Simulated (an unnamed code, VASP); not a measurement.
# Zr: VASP beside the unnamed code

Contents of INCAR:

```
  PREC = Accurate
  ENCUT = 520
  EDIFF = 1E-8
  ISMEAR = -1
  SIGMA = 0.08
  LREAL = False
  LASPH = True
  NELM = 100
  ALGO = Normal
  ISIF = 2
  LWAVE = False
  LCHARG = False
  GGA = PE
  LEFG = True
  NBANDS = 12
```

Contents of KPOINTS:

```
Automatic mesh
0
Gamma
  14 14 14
```

Contents of POSCAR:

```
Zr
1.0
   -1.7919000000      1.8100000000      1.8100000000
    1.8100000000     -1.7919000000      1.8100000000
    1.8100000000      1.8100000000     -1.7919000000
Zr
1
Direct
    0.0000000000      0.0000000000      0.0000000000
```

Input for the unnamed code:

```yaml
crystal:
  lattice:
    - [-1.7919, 1.81, 1.81]
    - [1.81, -1.7919, 1.81]
    - [1.81, 1.81, -1.7919]
  atoms:
    - { symbol: Zr, position: [0.0, 0.0, 0.0] }
kpoints:
  mp_grid: { grid: [14, 14, 14] }
scf:
  occupations: { method: fermi_dirac, width: 0.08 }
hamiltonian:
  xc: pbe
  pseudopotentials: { kind: all_electron, datasets: crystal }
output:
  forces: true
  stress: true
  eigenvalues: true
  efg: { contact_densities: true }
```

Change from the starting cell: equal xy, yz and zx shear strains of +1 %, crystal datasets.

Alike in both runs: task electric field gradients; functional PBE; k mesh 14 × 14 × 14; occupations fermi-dirac, width 0.08 eV; no spin polarisation.

|  | VASP | unnamed code |
| --- | --- | --- |
| version | VASP 6.6.1 | unnamed code |
| potentials or method | VASP PAW PBE potentials, release 64 (Zr_sv), cutoff 520 eV | all-electron PAW with datasets made for the crystal, scalar-relativistic |

The unnamed code gave:

- pressure (GPa): -3.0
- traceless stress, the component that is largest in VASP (GPa): -0.31
- size of Vzz on the site where it differs most (V/Å²): 10.1

Task: What did VASP give for the same quantities?

Result: Pressure (GPa): -3.0; traceless stress, the component that is largest in VASP (GPa): -0.31; size of Vzz on the site where it differs most (V/Å²): 10.8.

The unnamed code ran all-electron here, and VASP with PAW potentials.

Run times:

|  | VASP | unnamed code |
| --- | --- | --- |
| wall time | not given | 8.7 s |
| run on | 1 core | 1 thread |
| processor | Intel Xeon Platinum 8175M (Skylake/Cascade Lake) | AMD EPYC 7B13 (Zen 3) |
| launch command | `mpirun -np 1 vasp_std > vasp.out` | `dft run input.yaml --threads 1 --pin off --max-ram 3072MiB --backend cpu --events-out ev --progress --plain --runs-dir out` |

Each time is that of a single run on a host shared with other jobs, which can slow it. A time includes anything else that the run computed. The unnamed code was a development build.
